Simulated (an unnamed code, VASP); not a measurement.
## Sr: VASP beside the unnamed code

```xyz
3
Lattice="6.6628 0.0000 0.0000 -3.3314 5.7702 0.0000 0.0000 0.0000 3.9594" Properties=species:S:1:pos:R:3 pbc="T T T"
Sr    0.0000    0.0000    0.0000
Sr    0.0000    3.8468    1.9797
Sr    3.3314    1.9234    1.9797
```

Alike in both runs: task single point; functional LDA; k mesh 6 × 6 × 9; occupations fermi-dirac, width 0.1 eV; no spin polarisation.

|  | VASP | unnamed code |
| --- | --- | --- |
| version | VASP 6.6.1 | unnamed code |
| potentials or method | VASP PAW LDA potentials, release 64 (Sr_sv) | plane waves (420 eV) with PAW, scalar-relativistic |
| plane-wave cutoff (eV) | 520 | 420 |
| valence electrons in the cell | 30 | 30 |

|  | VASP | unnamed code | unnamed code less VASP |
| --- | --- | --- | --- |
| pressure (GPa) | -0.5 | -0.5 | +0.01 |

The unnamed code warns that its potentials were made for another functional, while VASP's fit it. LDA's correlation is that of Perdew and Zunger in VASP and of Perdew and Wang (1992) in the unnamed code.

Run times:

- unnamed code: 4.5 s of wall time on 2 threads of an Arm Neoverse V2.

Each run was timed once on a host shared with other jobs, which can slow it. A time includes anything else that the run computed. The unnamed code was a development build. These times show the scale of the cost.
